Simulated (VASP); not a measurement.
Runs of VASP 6.6.1 on ZrO2. The structure is that of space group Fm-3m (No. 225), or close to it. The cells are those of the table. 

| cell | gap on the mesh (eV) | pressure (GPa) |
| --- | --- | --- |
| a = 3.653, b = 3.653, c = 3.599 Å, angles 60.5, 60.5, 59.0°, 3 atoms | 3.51 | -7.1 |
| a = 3.680, b = 3.680, c = 3.707 Å, angles 59.8, 59.8, 60.5°, 3 atoms | 3.48 | -16.3 |
| a = 3.599, b = 3.599, c = 3.653 Å, angles 59.5, 59.5, 61.0°, 3 atoms | (c) | (d) |
| a = 3.626, b = 3.626, c = 3.653 Å, angles 59.8, 59.8, 60.5°, 3 atoms | 3.61 | -7.2 |
| a = 3.680, b = 3.680, c = 3.653 Å, angles 60.2, 60.2, 59.5°, 3 atoms | (b) | -13.5 |
| a = 3.627, b = 3.627, c = 3.545 Å, angles 60.7, 60.7, 58.5°, 3 atoms | 3.43 | 0.2 |
| a = 3.626, b = 3.626, c = 3.599 Å, angles 60.2, 60.2, 59.5°, 3 atoms | 3.70 | -3.7 |
| a = 3.653, b = 3.653, c = 3.707 Å, angles 59.5, 59.5, 61.0°, 3 atoms | 3.35 | (a) |

Alike in all rows: task single point; level r2SCAN; potentials or basis VASP PAW PBE potentials, release 64 (Zr_sv, O); no spin polarisation; k mesh 8 × 8 × 8; cutoff (eV) 660; smearing gaussian 0.05 eV.

Task: Fill in the values left out.

Result: (a) -13.4; (b) 3.57; (c) 3.46; (d) -3.6.

Caveats: the PAW data sets were made with another functional, which shifts forces and pressure a little.

A k mesh can miss the band edges, and the runs leave out spin-orbit coupling on Zr.

Timing: 8 timed runs behind this (r2SCAN single point; inputs of 3 atoms) needed 62 s to 3.1 min of wall time each (median 90 s), on one MPI rank of AMD EPYC 7R13 (Zen 3) or Intel Xeon 6975P-C (Granite Rapids). Launch command: `mpirun -np 1 vasp_std > vasp.out`. The hosts were shared, so the times are rough.
